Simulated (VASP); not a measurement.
# TePb (I4/mmm) in VASP: a series of runs

The runs below take TePb through single point, with PBE.

All numbers are computed with VASP 6.6.1; they aren't measurements. Logs are shortened: lines on timing, memory, paths and dates and some standing lists are left out, and cuts for length are marked.

## Step 1: The cell of the first run

It takes space group I4/mmm (No. 139, tetragonal). The conventional cell has a = 4.529 Å, b = 4.529 Å, c = 6.549 Å, α = 90.00°, β = 90.00°, γ = 90.00°. Within 4.2 Å of Pb (site symmetry 4/mmm) lie 6 Te at 3.20 to 3.27 Å. Te (site symmetry 4/mmm) has 6 Pb at 3.20 to 3.27 Å within 4.2 Å.

## Step 2: Single point, PBE (epitaxial xy strain -2.0%)

INCAR

```
PREC = Accurate
ENCUT = 500
EDIFF = 1E-6
ISMEAR = 0
SIGMA = 0.01
LREAL = F
LASPH = T
NELM = 120
ALGO = Normal
ISIF = 2
LWAVE = F
LCHARG = F
GGA = PE
NBANDS = 17
GGA_COMPAT = F
```

KPOINTS

```
regular mesh
0
Gamma
  4 4 4
```

POSCAR

```
TePb
1.0
    0.0000000000      3.2024801118      3.2743847686
    3.2024801118      0.0000000000      3.2743847686
    3.2024801118      3.2024801118      0.0000000000
Pb Te
1 1
Direct
    0.0000000000      0.0000000000      0.0000000000
    0.5000000000      0.5000000000      0.5000000000
```

Potentials or basis: VASP PAW PBE potentials, release 64 (Pb_d, Te).

Command:

```bash
$ cat potpaw_PBE.64/Pb_d/POTCAR potpaw_PBE.64/Te/POTCAR > POTCAR
$ mpirun -np 1 vasp_std > vasp.out
```

OUTCAR:

```text
PREC = Accurate
   ENCUT = 500
   EDIFF = 1E-6
   ISMEAR = 0
   LREAL = F
   LASPH = T
   NELM = 120
   ISIF = 2
   GGA = PE

 ion  position               nearest neighbor table
   1  0.000  0.000  0.000-   2 3.20   2 3.20   2 3.20   2 3.20   2 3.27   2 3.27
   2  0.500  0.500  0.500-   1 3.20   1 3.20   1 3.20   1 3.20   1 3.27   1 3.27

  LATTYP: Found a body centered tetragonal cell.
 ALAT       =     4.5289908073
 C/A-ratio  =     1.4459666217

  Lattice vectors:

 A1 = (  -3.2024801118,   0.0000000000,   3.2743847686)
 A2 = (   3.2024801118,   0.0000000000,   3.2743847686)
 A3 = (   0.0000000000,   3.2024801118,  -3.2743847686)

Analysis of symmetry for initial positions (statically):
=====================================================================
 Subroutine PRICEL returns:
 Original cell was already a primitive cell.

 Routine SETGRP: Setting up the symmetry group for a
 body centered tetragonal supercell.

 Subroutine GETGRP returns: Found 16 space group operations
 (whereof 16 operations were pure point group operations)
 out of a pool of 16 trial point group operations.

The static configuration has the point symmetry D_4h.

Analysis of symmetry for dynamics (positions and initial velocities):
=====================================================================
 Subroutine PRICEL returns:
 Original cell was already a primitive cell.

 Routine SETGRP: Setting up the symmetry group for a
 body centered tetragonal supercell.

 Subroutine GETGRP returns: Found 16 space group operations
 (whereof 16 operations were pure point group operations)
 out of a pool of 16 trial point group operations.

The dynamic configuration has the point symmetry D_4h.

 Subroutine INISYM returns: Found 16 space group operations
 (whereof 16 operations are pure point group operations),
 and found     1 'primitive' translations

----------------------------------------------------------------------------------------

                                     Primitive cell

  volume of cell :      67.1634

  direct lattice vectors                    reciprocal lattice vectors
     0.000000000  3.202480112  3.274384769    -0.156128995  0.156128995  0.152700442
     3.202480112  0.000000000  3.274384769     0.156128995 -0.156128995  0.152700442
     3.202480112  3.202480112  0.000000000     0.156128995  0.156128995 -0.152700442

  length of vectors
     4.580117300  4.580117300  4.528990807     0.268458471  0.268458471  0.268458471

  position of ions in fractional coordinates (direct lattice)
     0.000000000  0.000000000  0.000000000
     0.500000000  0.500000000  0.500000000

  ion indices of the primitive-cell ions
   primitive index   ion index
                 1           1
                 2           2

----------------------------------------------------------------------------------------

 KPOINTS: regular mesh

Automatic generation of k-mesh.
 Grid dimensions read from file:
 generate k-points for:    4    4    4

 Generating k-lattice:

  Cartesian coordinates                     Fractional coordinates (reciprocal lattice)
    -0.039032249  0.039032249  0.038175110     0.250000000  0.000000000  0.000000000
     0.039032249 -0.039032249  0.038175110     0.000000000  0.250000000  0.000000000
     0.039032249  0.039032249 -0.038175110     0.000000000  0.000000000  0.250000000

  Length of vectors
     0.067114618  0.067114618  0.067114618

  Shift w.r.t. Gamma in fractional coordinates (k-lattice)
     0.000000000  0.000000000  0.000000000

 Subroutine IBZKPT returns following result:
 ===========================================

 Found     13 irreducible k-points:

 Following reciprocal coordinates:
            Coordinates               Weight
  0.000000  0.000000  0.000000      1.000000
  0.250000  0.000000  0.000000      8.000000
  0.500000  0.000000  0.000000      4.000000
  0.250000  0.250000  0.000000      2.000000
  0.500000  0.250000  0.000000      8.000000
 -0.250000  0.250000  0.000000      4.000000
  0.500000  0.500000  0.000000      1.000000
  0.250000  0.000000  0.250000      4.000000
  0.500000  0.000000  0.250000     16.000000
 -0.250000  0.000000  0.250000      8.000000
 -0.250000  0.500000  0.250000      4.000000
  0.500000  0.000000  0.500000      2.000000
 -0.250000  0.250000  0.500000      2.000000
   k-points           NKPTS =     13   k-points in BZ     NKDIM =     13   number of bands    NBANDS=     17
   number of dos      NEDOS =    301   number of ions     NIONS =      2
   total plane-waves  NPLWV =  46656
   dimension x,y,z NGX =    36 NGY =   36 NGZ =   36
   dimension x,y,z NGXF=    72 NGYF=   72 NGZF=   72
   ions per type =               1   1
   NGX,Y,Z   is equivalent  to a cutoff of  13.07, 13.07, 13.21 a.u.
   NGXF,Y,Z  is equivalent  to a cutoff of  26.13, 26.13, 26.43 a.u.
 SYSTEM =  unknown system
   PREC   = accura    normal or accurate (medium, high low for compatibility)
   ISTART =      0    job   : 0-new  1-cont  2-samecut
   ICHARG =      2    charge: 1-file 2-atom 10-const
   ISPIN  =      1    spin polarized calculation?
   LNONCOLLINEAR =      F non collinear calculations
   LSORBIT =      F    spin-orbit coupling
   LASPH  =      T    aspherical Exc in radial PAW
   ENCUT  =  500.0 eV  36.75 Ry    6.06 a.u.   8.35  8.35  8.26*2*pi/ulx,y,z
   NELM   =    120;   NELMIN=  2; NELMDL= -5     # of ELM steps
   EDIFF  = 0.1E-05   stopping-criterion for ELM
   LREAL  =      F    real-space projection
   EDIFFG = 0.1E-04   stopping-criterion for IOM
   NSW    =      0    number of steps for IOM
   IBRION =     -1    ionic relax: 0-MD 1-quasi-New 2-CG
   NFREE  =      0    steps in history (QN), initial steepest desc. (CG)
   ISIF   =      2    stress and relaxation
   ISYM   =      2    0-nonsym 1-usesym 2-fastsym
   POTIM  = 0.5000    time-step for ionic-motion
   TEBEG  =    0.0;   TEEND  =   0.0 temperature during run
   PSTRESS=    0.0 pullay stress
   NELECT =      20.0000    total number of electrons
   NUPDOWN=      -1.0000    fix difference up-down
   EMIN   =  10.00;   EMAX   =-10.00  energy-range for DOS
   EFERMI =   0.00;   METHOD = LEGACY
   ISMEAR =     0;   SIGMA  =   0.01  broadening in eV -4-tet -1-fermi 0-gaus
   EFERMI_NEDOS =   21; number of points for ismear=-14 and -15
   IALGO  =     38    algorithm
   IMIX   =      4    mixing-type and parameters
     AMIX     =   0.40;   BMIX     =  1.00
     AMIX_MAG =   1.60;   BMIX_MAG =  1.00
  volume/ion in A,a.u.               =      33.58       226.62
  Fermi-wavevector in a.u.,A,eV,Ry     =   1.093219  2.065885 16.260710  1.195128
  Thomas-Fermi vector in A             =   2.229500
   LORBIT       =      0    0 simple, 1 ext, 2 COOP (PROOUT), +10 PAW based schemes
   GGA     = PE    functional components
   LHFCALC =     F    Hartree Fock is set to
   AEXX    =    0.0000 exact exchange contribution
   IVDW    =     0    specifies the selected vdW correction
   LEPSILON=     F    determine dielectric tensor
   LRPA    =     F    only Hartree local field effects (RPA)
 non-spin polarized calculation
 Gauss-broadening in eV      SIGMA  =   0.01
  energy-cutoff  :      500.00
  volume of cell :       67.16
 maximum number of plane-waves:      1727
 NGX is ok and might be reduce to    36

 number of electron      20.0000003 magnetization

 Free energy of the ion-electron system (eV)
  ---------------------------------------------------
  ext. energy  EPLUGINS =         0.00000000
  ---------------------------------------------------
  free energy    TOTEN  =        -7.48058713 eV

  energy without entropy =       -7.48058713  energy(sigma->0) =       -7.48058713

 E-fermi :   5.7548     XC(G=0):  -9.3231

 val. band max:        5.6942400285   @ k =   0.5000   0.0000   0.0000
 cond. band min:       6.3937071250   @ k =   0.5000   0.0000   0.0000
 fundamental gap:      0.6994670965
 Fermi energy:         5.7547656291

 k-point     1 :       0.0000    0.0000    0.0000
  band No.  band energies     occupation
      1     -11.0599      2.00000
      2     -11.0513      2.00000
      3     -11.0471      2.00000
      4     -11.0471      2.00000
      5     -11.0416      2.00000
      6      -6.3789      2.00000
[... 9 lines left out ...]
     16      11.5126      0.00000
     17      13.0241      0.00000

 k-point     2 :       0.2500    0.0000    0.0000
  band No.  band energies     occupation
      1     -11.0657      2.00000
      2     -11.0598      2.00000
      3     -11.0450      2.00000
      4     -11.0389      2.00000
      5     -11.0339      2.00000
      6      -5.8559      2.00000
[... 9 lines left out ...]
     16      12.5706      0.00000
     17      15.7516      0.00000

 k-point     3 :       0.5000    0.0000    0.0000
  band No.  band energies     occupation
      1     -11.0728      2.00000
      2     -11.0687      2.00000
      3     -11.0438      2.00000
      4     -11.0302      2.00000
      5     -11.0243      2.00000
      6      -4.9309      2.00000
[... 9 lines left out ...]
     16      14.8723      0.00000
     17      15.0469      0.00000

 k-point     4 :       0.2500    0.2500    0.0000
  band No.  band energies     occupation
      1     -11.0855      2.00000
      2     -11.0463      2.00000
      3     -11.0462      2.00000
      4     -11.0349      2.00000
      5     -11.0349      2.00000
      6      -5.7282      2.00000
[... 9 lines left out ...]
     16      14.0317      0.00000
     17      14.3773      0.00000

 k-point     5 :       0.5000    0.2500    0.0000
  band No.  band energies     occupation
      1     -11.0950      2.00000
      2     -11.0542      2.00000
      3     -11.0410      2.00000
      4     -11.0311      2.00000
      5     -11.0268      2.00000
      6      -4.8869      2.00000
[... 9 lines left out ...]
     16      15.3587      0.00000
     17      15.9910      0.00000

 k-point     6 :      -0.2500    0.2500    0.0000
  band No.  band energies     occupation
      1     -11.0760      2.00000
      2     -11.0645      2.00000
      3     -11.0417      2.00000
      4     -11.0341      2.00000
      5     -11.0275      2.00000
      6      -5.0941      2.00000
[... 9 lines left out ...]
     16      14.2507      0.00000
     17      14.9263      0.00000

 k-point     7 :       0.5000    0.5000    0.0000
  band No.  band energies     occupation
      1     -11.1198      2.00000
      2     -11.0510      2.00000
      3     -11.0410      2.00000
      4     -11.0220      2.00000
      5     -11.0220      2.00000
      6      -4.7857      2.00000
[... 9 lines left out ...]
     16      16.7148      0.00000
     17      16.8765      0.00000

 k-point     8 :       0.2500    0.0000    0.2500
  band No.  band energies     occupation
      1     -11.0801      2.00000
      2     -11.0523      2.00000
      3     -11.0517      2.00000
      4     -11.0354      2.00000
      5     -11.0273      2.00000
      6      -5.6718      2.00000
[... 9 lines left out ...]
     16      14.0833      0.00000
     17      14.2095      0.00000

 k-point     9 :       0.5000    0.0000    0.2500
  band No.  band energies     occupation
      1     -11.0931      2.00000
      2     -11.0579      2.00000
      3     -11.0479      2.00000
      4     -11.0299      2.00000
      5     -11.0198      2.00000
      6      -4.8047      2.00000
[... 9 lines left out ...]
     16      15.3719      0.00000
     17      16.2169      0.00000

 k-point    10 :      -0.2500    0.0000    0.2500
  band No.  band energies     occupation
      1     -11.0752      2.00000
      2     -11.0670      2.00000
      3     -11.0389      2.00000
      4     -11.0357      2.00000
      5     -11.0285      2.00000
      6      -5.1272      2.00000
[... 9 lines left out ...]
     16      14.2401      0.00000
     17      15.2053      0.00000

 k-point    11 :      -0.2500    0.5000    0.2500
  band No.  band energies     occupation
      1     -11.0997      2.00000
      2     -11.0568      2.00000
      3     -11.0404      2.00000
      4     -11.0321      2.00000
      5     -11.0223      2.00000
      6      -4.5386      2.00000
[... 9 lines left out ...]
     16      16.4887      0.00000
     17      16.8101      0.00000

 k-point    12 :       0.5000    0.0000    0.5000
  band No.  band energies     occupation
      1     -11.1189      2.00000
      2     -11.0575      2.00000
      3     -11.0457      2.00000
      4     -11.0226      2.00000
      5     -11.0119      2.00000
      6      -4.6253      2.00000
[... 9 lines left out ...]
     16      16.5978      0.00000
     17      16.7127      0.00000

 k-point    13 :      -0.2500    0.2500    0.5000
  band No.  band energies     occupation
      1     -11.1021      2.00000
      2     -11.0581      2.00000
      3     -11.0405      2.00000
      4     -11.0405      2.00000
      5     -11.0119      2.00000
      6      -4.4852      2.00000
[... 9 lines left out ...]
     16      16.9781      0.00000
     17      17.0084      0.00000

------------------------ aborting loop because EDIFF is reached ----------------------------------------

  FORCE on cell =-STRESS in cart. coord.  units (eV):
  Direction    XX          YY          ZZ          XY          YZ          ZX
  --------------------------------------------------------------------------------------
  -------------------------------------------------------------------------------------
  Total        1.3996020      1.3996020      0.1858819      0.0000000      0.0000000     -0.0000000
  in kB       33.3873950     33.3873950      4.4341980      0.0000000      0.0000000     -0.0000000
  external PRESSURE =      23.7363293 kB  Pullay stress =       0.0000000 kB

 VOLUME and BASIS-vectors are now :
 -----------------------------------------------------------------------------
  energy-cutoff  :      500.00
  volume of cell :       67.16
      direct lattice vectors                 reciprocal lattice vectors
     0.000000000  3.202480112  3.274384769    -0.156128995  0.156128995  0.152700442
     3.202480112  0.000000000  3.274384769     0.156128995 -0.156128995  0.152700442
     3.202480112  3.202480112  0.000000000     0.156128995  0.156128995 -0.152700442

 POSITION                                       TOTAL-FORCE (eV/Angst)
 -----------------------------------------------------------------------------------
      0.00000      0.00000      0.00000        -0.000000     -0.000000     -0.000000
      3.20248      3.20248      3.27438         0.000000      0.000000      0.000000
 -----------------------------------------------------------------------------------
    total drift:                               -0.000000      0.000000      0.000000

  FREE ENERGIE OF THE ION-ELECTRON SYSTEM (eV)
  ---------------------------------------------------
  free  energy   TOTEN  =        -7.4805871263 eV

  energy  without entropy=       -7.4805871263  energy(sigma->0) =       -7.48058713
```

Run time: 14 s. Hardware: 1 thread of Intel Xeon 8259CL, shared host; peak memory 0.2 GiB.

What came out:

* Free energy: -7.4806 eV
* Pressure: 2.4 GPa
* Band gap on the k mesh: 0.70 eV

Caveat: the k points lie up to 0.42 Å⁻¹ apart; the cell differs from its parent crystal (epitaxial xy strain -2.0%); the structure was generated, so it needn't be the stable form of TePb; spin-orbit coupling is left out, which moves the levels of the heavy elements.

## Step 3: Single point, PBE (epitaxial xy strain -1.0%)

INCAR

```
SYSTEM = TePb
ALGO = Normal ; EDIFF = 1E-6
ENCUT = 500 ; GGA = PE
GGA_COMPAT = .False. ; ISIF = 2
ISMEAR = 0 ; LASPH = .True.
LCHARG = .False. ; LREAL = .False.
LWAVE = .False. ; NBANDS = 17
NELM = 120 ; PREC = Accurate
SIGMA = 0.01
```

KPOINTS

```
k-points
0
Gamma
  4 4 4
  0 0 0
```

POSCAR

```
TePb
1.0
    0.0000000000      3.2351584803      3.2712309490
    3.2351584803      0.0000000000      3.2712309490
    3.2351584803      3.2351584803      0.0000000000
Pb Te
1 1
Direct
    0.0000000000      0.0000000000      0.0000000000
    0.5000000000      0.5000000000      0.5000000000
```

Potentials or basis: VASP PAW PBE potentials, release 64 (Pb_d, Te).

Command:

```bash
$ cat potpaw_PBE.64/Pb_d/POTCAR potpaw_PBE.64/Te/POTCAR > POTCAR
$ mpirun -np 1 vasp_std > vasp.out
```

Run time: 16 s. Hardware: 1 thread of Intel Xeon 8259CL, shared host; peak memory 0.2 GiB.

The run converged. Its results:

| Property | Result |
| --- | --- |
| Free energy | -7.5030 eV |
| Pressure | 1.4 GPa |
| Band gap on the k mesh | 0.76 eV |

Stress tensor (GPa, compression positive):
```
1.86 0.00 0.00
0.00 1.86 0.00
0.00 0.00 0.50
```

Levels at points of the mesh, in eV from the valence-band top:
| k point | band 8 | band 9 | band 10 | band 11 | band 12 | band 13 |
| --- | --- | --- | --- | --- | --- | --- |
| (0.00, 0.00, 0.00) | -1.33 | -1.33 | -1.22 | 3.90 | 4.14 | 4.14 |
| (0.50, 0.00, 0.00) | -0.86 | -0.83 | 0.00 | 0.76 | 1.29 | 1.33 |
| (0.50, 0.50, 0.00) | -4.37 | -2.70 | -2.70 | 3.38 | 5.45 | 5.45 |
| (0.50, 0.00, 0.50) | -4.39 | -2.78 | -2.66 | 3.34 | 5.27 | 5.54 |

Caveat: the cell differs from its parent crystal (epitaxial xy strain -1.0%); the structure was generated, so it needn't be the stable form of TePb; spin-orbit coupling is left out, which moves the levels of the heavy elements. A k mesh can miss the band edges.

## Step 4: Single point, PBE (epitaxial xy strain +1.0%)

INCAR

```
PREC = Accurate
ENCUT = 500
EDIFF = 1E-6
ISMEAR = 0
SIGMA = 0.01
LREAL = False
LASPH = True
NELM = 120
ALGO = Normal
ISIF = 2
LWAVE = False
LCHARG = False
GGA = PE
NBANDS = 17
GGA_COMPAT = False
```

KPOINTS

```
Automatic mesh
0
Gamma
  4 4 4
```

POSCAR

```
TePb
1.0
    0.0000000000      3.3005152173      3.2638759271
    3.3005152173      0.0000000000      3.2638759271
    3.3005152173      3.3005152173      0.0000000000
Pb Te
1 1
Direct
    0.0000000000      0.0000000000      0.0000000000
    0.5000000000      0.5000000000      0.5000000000
```

Command:

```bash
$ cat potpaw_PBE.64/Pb_d/POTCAR potpaw_PBE.64/Te/POTCAR > POTCAR
$ mpirun -np 1 vasp_std > vasp.out
```

Wall time 21 s (1 thread of Intel Xeon 8259CL, shared host); peak memory 0.21 GiB.

Results (log left out):

```yaml
Free_energy: -7.5135 eV
Pressure: -0.2 GPa
Band_gap_on_the_k_mesh: 0.83 eV
```

Stress tensor (GPa, compression positive):
```
-0.56  0.00  0.00
 0.00 -0.56  0.00
 0.00  0.00  0.65
```

Levels at points of the mesh, in eV from the valence-band top:
| k point | band 6 | band 7 | band 8 | band 9 | band 10 | band 11 | band 12 | band 13 | band 14 | band 15 |
| --- | --- | --- | --- | --- | --- | --- | --- | --- | --- | --- |
| (0.00, 0.00, 0.00) | -11.59 | -5.72 | -1.22 | -1.11 | -1.11 | 3.94 | 3.94 | 4.18 | 5.90 | 5.90 |
| (0.50, 0.00, 0.00) | -10.29 | -8.32 | -0.73 | -0.71 | 0.00 | 0.83 | 1.38 | 1.42 | 8.33 | 9.11 |
| (0.50, 0.50, 0.00) | -10.05 | -7.26 | -4.11 | -2.51 | -2.51 | 3.50 | 5.26 | 5.26 | 6.52 | 9.98 |
| (0.50, 0.00, 0.50) | -10.12 | -7.19 | -4.08 | -2.55 | -2.43 | 3.53 | 5.17 | 5.44 | 6.36 | 9.97 |

Caveat: the cell differs from its parent crystal (epitaxial xy strain +1.0%); the structure was generated, so it needn't be the stable form of TePb; spin-orbit coupling is left out, which moves the levels of the heavy elements. A k mesh can miss the band edges.

## Step 5: The runs side by side

| cell | gap on the mesh (eV) | pressure (GPa) |
| --- | --- | --- |
| a = 4.580, b = 4.580, c = 4.529 Å, angles 60.4, 60.4, 59.3°, 2 atoms | 0.70 | 2.4 |
| a = 4.601, b = 4.601, c = 4.575 Å, angles 60.2, 60.2, 59.6°, 2 atoms | 0.76 | 1.4 |
| a = 4.642, b = 4.642, c = 4.668 Å, angles 59.8, 59.8, 60.4°, 2 atoms | 0.83 | -0.2 |

Alike in all rows: task single point; level PBE; potentials or basis VASP PAW PBE potentials, release 64 (Pb_d, Te); no spin polarisation; k mesh 4 × 4 × 4; cutoff (eV) 500; smearing gaussian 0.01 eV.

Caveats: some runs use coarse meshes; the structure was generated, so it needn't be the stable form of TePb; spin-orbit coupling is left out, which moves the levels of the heavy elements.

Absolute energies hang on the potentials; compare differences alone.
